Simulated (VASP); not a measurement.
Runs of VASP 6.6.1 on Fe. The structure is that of space group P6_3/mmc (No. 194), or close to it. The cells are those of the table. This isn't the form of Fe at room conditions, which is bcc.

```csv
task,cell,k mesh,cutoff (eV),gap on the mesh (eV),pressure (GPa)
single point,"a = 2.429, b = 2.429, c = 7.817 Å, angles 90.0, 90.0, 120.0°, 4 atoms",17 × 17 × 5,520,none,-12.5
relaxation of cell and atoms,"relaxed from a = 2.554, b = 2.554, c = 8.341 Å, angles 90.0, 90.0, 120.0°, 4 atoms",14 × 14 × 4,600,-,0.0
single point,"a = 2.397, b = 2.397, c = 7.715 Å, angles 90.0, 90.0, 120.0°, 4 atoms",14 × 14 × 4,520,none,-0.3
single point,"a = 2.397, b = 2.397, c = 7.715 Å, angles 90.0, 90.0, 120.0°, 4 atoms",17 × 17 × 5,520,none,-0.3
single point,"a = 2.365, b = 2.365, c = 7.611 Å, angles 90.0, 90.0, 120.0°, 4 atoms",17 × 17 × 5,520,none,(a)
```

Alike in all rows: level LDA; potentials or basis VASP PAW LDA potentials, release 64 (Fe); no spin polarisation; smearing fermi-dirac 0.1 eV.

Q: Fill in the values left out.

A: (a) 15.1.

Caveats: the run has no spin polarisation; the cell stands under tension (at least some runs); the highest band is partly filled, so the run has too few bands (at least some runs); the cell stands under pressure (at least some runs).

A gap of «none» marks levels without a gap at the run's occupations.

Wall time of the runs with 4 atoms in the input: LDA single point (4 runs), 71 s to 2.1 min each; LDA cell relaxation, 10 min. They ran on one MPI rank of Intel Xeon 8259CL. Launch command: `mpirun -np 1 vasp_std > vasp.out`. This isn't a like-for-like benchmark. The hosts were shared, so the times are rough.
